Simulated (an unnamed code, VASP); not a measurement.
# One calculation of Sn3Te2O, two programs

```
Sn Te O
1.0
     6.74036    0.00000    0.00000
    -3.37018    5.83732    0.00000
     0.00000    0.00000    3.88229
Sn Te O
3 2 1
Direct
  0.50000 0.00000 0.50000
  0.50000 0.50000 0.50000
  0.00000 0.50000 0.50000
  0.33333 0.66667 0.00000
  0.66667 0.33333 0.00000
  0.00000 0.00000 0.00000
```

Change from the starting cell: species swapped into the GdB2Rh3 type (P6/mmm, No. 191).

Alike in both runs: task relaxation of cell and atoms; functional PBE; k mesh 3 × 3 × 4; occupations gaussian, width 0.1 eV; no spin polarisation.

|  | VASP | unnamed code |
| --- | --- | --- |
| version | VASP 6.6.1 | unnamed code |
| potentials or method | VASP PAW PBE potentials, release 64 (Sn_d, Te, O), cutoff 600 eV | scalar-relativistic, plane waves, PAW |
| valence electrons in the cell | 60 | 80 |

|  | VASP | unnamed code | unnamed code less VASP |
| --- | --- | --- | --- |
| gap on the k mesh at the Fermi level, each at its own relaxed structure (eV) | none | none | - |
| relaxed volume (Å³/atom) | 35.06 | 34.83 | -0.232 |
| relaxed cell length with the largest relative difference (Å) | 7.287 | 7.259 | -0.0278 |

A gap of «none» marks a metal or a gap that the smearing closes. VASP's potentials hold 60 valence electrons a cell and the unnamed code's 80, so a difference there can come from the potentials and not from the codes.

The k mesh is coarse, so the values compare programs but aren't converged. Spin-orbit coupling is off throughout. Noted on VASP's run: the volume moved by over 15 %.

Run times:

|  | VASP | unnamed code |
| --- | --- | --- |
| wall time | not given | 104 s |
| run on | 1 core | 1 thread |
| processor | AMD EPYC 7R43 (Zen 3) | Intel Xeon at 2.5 GHz (Skylake/Cascade Lake) |
| launch command | `mpirun -np 1 vasp_std > vasp.out` | `dft run input.yaml --threads 1 --pin off --max-ram 2560MiB --backend cpu --events-out ev --progress --plain --runs-dir out` |

Each time is that of a single run on a shared host, so it is rough. The unnamed code's time covers its whole relaxation, of 8 steps. The unnamed code was a development build.
